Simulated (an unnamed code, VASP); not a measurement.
# ZnSiP2: VASP beside the unnamed code

```
Zn Si P
1.0
    -2.68818    2.68818    5.23408
     2.68818   -2.68818    5.23408
     2.68818    2.68818   -5.23408
Zn Si P
2 2 4
Direct
  0.00000 0.00000 0.00000
  0.75000 0.25000 0.50000
  0.50000 0.50000 0.00000
  0.25000 0.75000 0.50000
  0.37500 0.39188 0.51688
  0.87500 0.85812 0.48312
  0.60812 0.12500 0.98312
  0.14188 0.62500 0.01688
```

Alike in both runs: functional r2SCAN; k mesh 8 × 8 × 8; occupations gaussian, width 0.02 eV; no spin polarisation.

The unnamed code relaxed the structure, and its values are those at the end. VASP's run is a single point on that final structure, the one shown.

|  | VASP | unnamed code |
| --- | --- | --- |
| version | VASP 6.6.1 | unnamed code |
| potentials or method | VASP PAW PBE potentials, release 64 (Zn, Si, P) | scalar-relativistic, plane waves, PAW |
| plane-wave cutoff (eV) | 520 | 500 |
| valence electrons in the cell | 52 | 52 |

|  | VASP | unnamed code | unnamed code less VASP |
| --- | --- | --- | --- |
| gap on the k mesh at the Fermi level (eV) | 1.57 | 1.56 | -0.012 |
| least direct gap on the mesh (eV) | 1.57 | 1.56 | -0.012 |
| pressure (GPa) | -0.2 | 0.0 | +0.24 |
| rms of the force components (eV/Å) | 0.014 | 0.002 | -0.0125 |

VASP's potentials were made for PBE, not for r2SCAN. With one functional, cell and mesh, what is left measures potentials, basis and numerics.

Run times:

|  | VASP | unnamed code |
| --- | --- | --- |
| wall time | not given | 63 s |
| run on | 1 core | 4 threads |
| processor | Intel Xeon Platinum 8488C (Sapphire Rapids) | Arm Neoverse V2 |
| launch command | `mpirun -np 1 vasp_std > vasp.out` | `dft run input.yaml --threads 4 --pin off --max-ram 10240MiB --backend cpu --events-out ev --progress --plain --runs-dir out` |

Each run was timed once on a shared host, so it is rough. The unnamed code's time covers its whole relaxation, of 4 steps. The unnamed code was a development build. These times show the scale of the cost.
